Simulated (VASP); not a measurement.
# Al3VF (P4mm) in VASP: single point with PBE

Aim: the single point of Al3VF with PBE.

All numbers are computed with VASP 6.6.1; they aren't measurements. Logs are shortened: lines on timing, memory, paths and dates and some standing lists are left out, and cuts for length are marked.

### 1 The cell of the first run

It takes space group P4mm (No. 99, tetragonal). Conventional cell: a = 4.631 Å, b = 4.631 Å, c = 5.152 Å, α = 90.00°, β = 90.00°, γ = 90.00°. Within 3.1 Å of Al (site symmetry 2mm) lie 2 F at 2.35 Å and 2 V at 2.54 Å and 2 Al at 2.75 Å. Al (site symmetry 4mm) has 2 V at 2.52 to 2.63 Å and 4 Al at 2.75 Å within 3.3 Å. V (site symmetry 4mm) has 6 Al at 2.52 to 2.63 Å within 3.3 Å. Within 3.1 Å of F (site symmetry 4mm) lie 4 Al at 2.35 Å.

### 2 Single point, PBE

File POSCAR:

```
Al3VF
1.0
    4.6313034722      0.0000000000      0.0000000000
    0.0000000000      4.6313034722      0.0000000000
    0.0000000000      0.0000000000      5.1522070061
Al V F
3 1 1
Direct
    0.0000000000      0.5000000000      0.3865310059
    0.5000000000      0.0000000000      0.3865310059
    0.5000000000      0.5000000000      0.0989092047
    0.5000000000      0.5000000000      0.5882625279
    0.0000000000      0.0000000000      0.3123662757
```

File INCAR.step1:

```
SYSTEM = Al3VF
  ALGO = Normal
  EDIFF = 1E-6
  ENCUT = 520
  GGA = PE
  GGA_COMPAT = .FALSE.
  ISIF = 2
  ISMEAR = 0
  LASPH = .TRUE.
  LCHARG = .TRUE.
  LMAXMIX = 4
  LORBIT = 11
  LREAL = .FALSE.
  LWAVE = .FALSE.
  NBANDS = 22
  NEDOS = 2001
  NELM = 120
  PREC = Accurate
  SIGMA = 0.1
```

File KPOINTS.step1:

```
k-points
0
G
  8 8 8
  0 0 0
```

File INCAR.step2:

```
SYSTEM = Al3VF
  ALGO = Normal
  EDIFF = 1E-6
  ENCUT = 520
  GGA = PE
  GGA_COMPAT = .FALSE.
  ICHARG = 11
  ISIF = 2
  ISMEAR = -5
  LASPH = .TRUE.
  LCHARG = .FALSE.
  LMAXMIX = 4
  LORBIT = 10
  LREAL = .FALSE.
  LWAVE = .FALSE.
  NEDOS = 2001
  NELM = 120
  PREC = Accurate
  SIGMA = 0.1
```

File KPOINTS.step2:

```
k-points
0
G
  12 12 12
  0 0 0
```

Potentials or basis: VASP PAW PBE potentials, release 64 (Al, V_sv, F).

Launch:

```
> cat potpaw_PBE.64/Al/POTCAR potpaw_PBE.64/V_sv/POTCAR potpaw_PBE.64/F/POTCAR > POTCAR
> cp INCAR.step1 INCAR
> cp KPOINTS.step1 KPOINTS
> mpirun -np 1 vasp_std > vasp.out
> cp INCAR.step2 INCAR
> cp KPOINTS.step2 KPOINTS
> mpirun -np 1 vasp_std > vasp.out
```

OUTCAR:

```text
SYSTEM = Al3VF
   EDIFF = 1E-6
   ENCUT = 520
   GGA = PE
   ICHARG = 11
   ISIF = 2
   ISMEAR = -5
   LASPH = .TRUE.
   LORBIT = 10
   LREAL = .FALSE.
   NELM = 120
   PREC = Accurate

 ion  position               nearest neighbor table
   1  0.000  0.500  0.387-   5 2.35   5 2.35   4 2.54   4 2.54   3 2.75   3 2.75   2 3.27   2 3.27
                             2 3.27   2 3.27
   2  0.500  0.000  0.387-   5 2.35   5 2.35   4 2.54   4 2.54   3 2.75   3 2.75   1 3.27   1 3.27
                             1 3.27   1 3.27
   3  0.500  0.500  0.099-   4 2.52   4 2.63   1 2.75   2 2.75   2 2.75   1 2.75
   4  0.500  0.500  0.588-   3 2.52   2 2.54   1 2.54   2 2.54   1 2.54   3 2.63
   5  0.000  0.000  0.312-   1 2.35   2 2.35   1 2.35   2 2.35

  LATTYP: Found a simple tetragonal cell.
 ALAT       =     4.6313034722
 C/A-ratio  =     1.1124744982

  Lattice vectors:

 A1 = (   4.6313034722,   0.0000000000,   0.0000000000)
 A2 = (   0.0000000000,   4.6313034722,   0.0000000000)
 A3 = (   0.0000000000,   0.0000000000,   5.1522070061)

Analysis of symmetry for initial positions (statically):
=====================================================================
 Subroutine PRICEL returns:
 Original cell was already a primitive cell.

 Routine SETGRP: Setting up the symmetry group for a
 simple tetragonal supercell.

 Subroutine GETGRP returns: Found  8 space group operations
 (whereof  8 operations were pure point group operations)
 out of a pool of 16 trial point group operations.

The static configuration has the point symmetry C_4v.

Analysis of symmetry for dynamics (positions and initial velocities):
=====================================================================
 Subroutine PRICEL returns:
 Original cell was already a primitive cell.

 Routine SETGRP: Setting up the symmetry group for a
 simple tetragonal supercell.

 Subroutine GETGRP returns: Found  8 space group operations
 (whereof  8 operations were pure point group operations)
 out of a pool of 16 trial point group operations.

The dynamic configuration has the point symmetry C_4v.

 Subroutine INISYM returns: Found  8 space group operations
 (whereof  8 operations are pure point group operations),
 and found     1 'primitive' translations

----------------------------------------------------------------------------------------

                                     Primitive cell

  volume of cell :     110.5095

  direct lattice vectors                    reciprocal lattice vectors
     4.631303472  0.000000000  0.000000000     0.215921933  0.000000000  0.000000000
     0.000000000  4.631303472  0.000000000     0.000000000  0.215921933  0.000000000
     0.000000000  0.000000000  5.152207006     0.000000000  0.000000000  0.194091580

  length of vectors
     4.631303472  4.631303472  5.152207006     0.215921933  0.215921933  0.194091580

  position of ions in fractional coordinates (direct lattice)
     0.000000000  0.500000000  0.386531006
     0.500000000  0.000000000  0.386531006
     0.500000000  0.500000000  0.098909205
     0.500000000  0.500000000  0.588262528
     0.000000000  0.000000000  0.312366276

  ion indices of the primitive-cell ions
   primitive index   ion index
                 1           1
                 2           2
                 3           3
                 4           4
                 5           5

----------------------------------------------------------------------------------------

 KPOINTS: k-points

Automatic generation of k-mesh.
 Grid dimensions read from file:
 generate k-points for:   12   12   12

 Generating k-lattice:

  Cartesian coordinates                     Fractional coordinates (reciprocal lattice)
     0.017993494  0.000000000  0.000000000     0.083333333  0.000000000  0.000000000
     0.000000000  0.017993494  0.000000000     0.000000000  0.083333333  0.000000000
     0.000000000  0.000000000  0.016174298     0.000000000  0.000000000  0.083333333

  Length of vectors
     0.017993494  0.017993494  0.016174298

  Shift w.r.t. Gamma in fractional coordinates (k-lattice)
     0.000000000  0.000000000  0.000000000

 TETIRR: Found   2592 inequivalent tetrahedra from    10368

 Subroutine IBZKPT returns following result:
 ===========================================

 Found    196 irreducible k-points:

 Following reciprocal coordinates:
            Coordinates               Weight
  0.000000  0.000000  0.000000      1.000000
  0.083333  0.000000  0.000000      4.000000
  0.166667  0.000000  0.000000      4.000000
  0.250000  0.000000  0.000000      4.000000
  0.333333  0.000000  0.000000      4.000000
  0.416667  0.000000  0.000000      4.000000
[... 16 lines left out ...]
  0.333333  0.333333  0.000000      4.000000
  0.416667  0.333333  0.000000      8.000000
 [... further k-points ...]
   k-points           NKPTS =    196   k-points in BZ     NKDIM =    196   number of bands    NBANDS=     18
   number of dos      NEDOS =   2001   number of ions     NIONS =      5
   total plane-waves  NPLWV =  51840
   dimension x,y,z NGX =    36 NGY =   36 NGZ =   40
   dimension x,y,z NGXF=    72 NGYF=   72 NGZF=   80
   ions per type =               3   1   1
   NGX,Y,Z   is equivalent  to a cutoff of  12.92, 12.92, 12.91 a.u.
   NGXF,Y,Z  is equivalent  to a cutoff of  25.85, 25.85, 25.81 a.u.
 SYSTEM =  Al3VF
   PREC   = accura    normal or accurate (medium, high low for compatibility)
   ISTART =      0    job   : 0-new  1-cont  2-samecut
   ICHARG =     11    charge: 1-file 2-atom 10-const
   ISPIN  =      1    spin polarized calculation?
   LNONCOLLINEAR =      F non collinear calculations
   LSORBIT =      F    spin-orbit coupling
   LASPH  =      T    aspherical Exc in radial PAW
   ENCUT  =  520.0 eV  38.22 Ry    6.18 a.u.   8.61  8.61  9.58*2*pi/ulx,y,z
   NELM   =    120;   NELMIN=  2; NELMDL=  0     # of ELM steps
   EDIFF  = 0.1E-05   stopping-criterion for ELM
   LREAL  =      F    real-space projection
[... 7 lines left out ...]
   TEBEG  =    0.0;   TEEND  =   0.0 temperature during run
   PSTRESS=    0.0 pullay stress
   NELECT =      29.0000    total number of electrons
   NUPDOWN=      -1.0000    fix difference up-down
   EMIN   =  10.00;   EMAX   =-10.00  energy-range for DOS
   EFERMI =   0.00;   METHOD = LEGACY
   ISMEAR =    -5;   SIGMA  =   0.10  broadening in eV -4-tet -1-fermi 0-gaus
   EFERMI_NEDOS =   21; number of points for ismear=-14 and -15
   IALGO  =     38    algorithm
   IMIX   =      4    mixing-type and parameters
     AMIX     =   0.40;   BMIX     =  1.00
     AMIX_MAG =   1.60;   BMIX_MAG =  1.00
  volume/ion in A,a.u.               =      22.10       149.15
  Fermi-wavevector in a.u.,A,eV,Ry     =   1.048112  1.980644 14.946519  1.098538
  Thomas-Fermi vector in A             =   2.183020
   LORBIT       =     10    0 simple, 1 ext, 2 COOP (PROOUT), +10 PAW based schemes
   GGA     = PE    functional components
   LHFCALC =     F    Hartree Fock is set to
   AEXX    =    0.0000 exact exchange contribution
   IVDW    =     0    specifies the selected vdW correction
   LEPSILON=     F    determine dielectric tensor
   LRPA    =     F    only Hartree local field effects (RPA)
 non-spin polarized calculation
 Fermi weights with tetrahedron method with Bloechl corrections
  energy-cutoff  :      520.00
  volume of cell :      110.51
 maximum number of plane-waves:      3011
 NGX is ok and might be reduce to    36

 number of electron      29.0000007 magnetization

 Free energy of the ion-electron system (eV)
  ---------------------------------------------------
  ext. energy  EPLUGINS =         0.00000000
  ---------------------------------------------------
  free energy    TOTEN  =       -22.02194453 eV

  energy without entropy =      -22.02194453  energy(sigma->0) =      -22.02194453

 E-fermi :   3.3861     XC(G=0):  -8.5473

 val. band max:        3.3995635788   @ k =   0.4167   0.3333   0.0000
 cond. band min:       3.3176555990   @ k =   0.5000   0.5000   0.4167
 fundamental gap:     -0.0819079798
 Fermi energy:         3.3860644332

 k-point     1 :       0.0000    0.0000    0.0000
  band No.  band energies     occupation
      1     -60.4489      2.00000
      2     -34.3738      2.00000
      3     -34.3738      2.00000
      4     -34.2535      2.00000
      5     -20.3428      2.00000
      6      -4.0685      2.00000
[... 10 lines left out ...]
     17       4.4844      0.00000
     18       4.6104      0.00000

 k-point     2 :       0.0833    0.0000    0.0000
  band No.  band energies     occupation
      1     -60.4489      2.00000
      2     -34.3739      2.00000
      3     -34.3738      2.00000
      4     -34.2535      2.00000
      5     -20.3421      2.00000
      6      -4.0940      2.00000
[... 10 lines left out ...]
     17       4.4895      0.00000
     18       4.7126      0.00000

 k-point     3 :       0.1667    0.0000    0.0000
  band No.  band energies     occupation
      1     -60.4489      2.00000
      2     -34.3741      2.00000
      3     -34.3738      2.00000
      4     -34.2535      2.00000
      5     -20.3405      2.00000
      6      -4.1614      2.00000
[... 412 lines left out ...]
 k-point    23 :       0.3333    0.3333    0.0000
  band No.  band energies     occupation
      1     -60.4489      2.00000
      2     -34.3747      2.00000
      3     -34.3747      2.00000
      4     -34.2532      2.00000
      5     -20.3307      2.00000
      6      -3.9804      2.00000
[... 10 lines left out ...]
     17       3.9339      0.00000
     18       4.9709      0.00000

 k-point    24 :       0.4167    0.3333    0.0000
  band No.  band energies     occupation
      1     -60.4488      2.00000
      2     -34.3750      2.00000
      3     -34.3747      2.00000
      4     -34.2532      2.00000
      5     -20.3292      2.00000
      6      -3.9180      2.00000
[... 10 lines left out ...]
     17       3.9599      0.00000
     18       4.6550      0.00000

 [... further k-points ...]

------------------------ aborting loop because EDIFF is reached ----------------------------------------

  FORCE on cell =-STRESS in cart. coord.  units (eV):
  Direction    XX          YY          ZZ          XY          YZ          ZX
  --------------------------------------------------------------------------------------
  -------------------------------------------------------------------------------------
  Total       -0.3442935     -0.3442935     -0.4841896      0.0000000      0.0000000      0.0000000
  in kB       -4.9915983     -4.9915983     -7.0198252      0.0000000      0.0000000      0.0000000
  external PRESSURE =      -5.6676740 kB  Pullay stress =       0.0000000 kB

 VOLUME and BASIS-vectors are now :
 -----------------------------------------------------------------------------
  energy-cutoff  :      520.00
  volume of cell :      110.51
      direct lattice vectors                 reciprocal lattice vectors
     4.631303472  0.000000000  0.000000000     0.215921933  0.000000000  0.000000000
     0.000000000  4.631303472  0.000000000     0.000000000  0.215921933  0.000000000
     0.000000000  0.000000000  5.152207006     0.000000000  0.000000000  0.194091580

 POSITION                                       TOTAL-FORCE (eV/Angst)
 -----------------------------------------------------------------------------------
      0.00000      2.31565      1.99149         0.000000     -0.000000     -0.009319
      2.31565      0.00000      1.99149         0.000000      0.000000     -0.009319
      2.31565      2.31565      0.50960         0.000000      0.000000     -0.023588
      2.31565      2.31565      3.03085         0.000000     -0.000000      0.036030
      0.00000      0.00000      1.60938         0.000000     -0.000000      0.006196
 -----------------------------------------------------------------------------------
    total drift:                                0.000000      0.000000     -0.010392

  FREE ENERGIE OF THE ION-ELECTRON SYSTEM (eV)
  ---------------------------------------------------
  free  energy   TOTEN  =       -22.0219445257 eV

  energy  without entropy=      -22.0219445257  energy(sigma->0) =      -22.02194453

 total charge

# of ion       s       p       d       tot
------------------------------------------
    1        0.481   0.290   0.000   0.771
    2        0.481   0.290   0.000   0.771
    3        0.474   0.360   0.000   0.834
    4        2.288   6.143   3.111  11.542
    5        1.750   4.303   0.000   6.053
--------------------------------------------------
tot          5.473  11.386   3.111  19.971
```

Run time: 7.2 min. Hardware: 1 thread of Intel Xeon Platinum 8259CL at 2.50GHz (Skylake/Cascade Lake), shared host; peak memory 0.52 GiB.

What came out:

| Item | Value |
| --- | --- |
| Valence electrons inside the program's atomic spheres | Al 0.77, 0.83 (each value once); V 11.54; F 6.05 |

Caveat: the run has no spin polarisation.
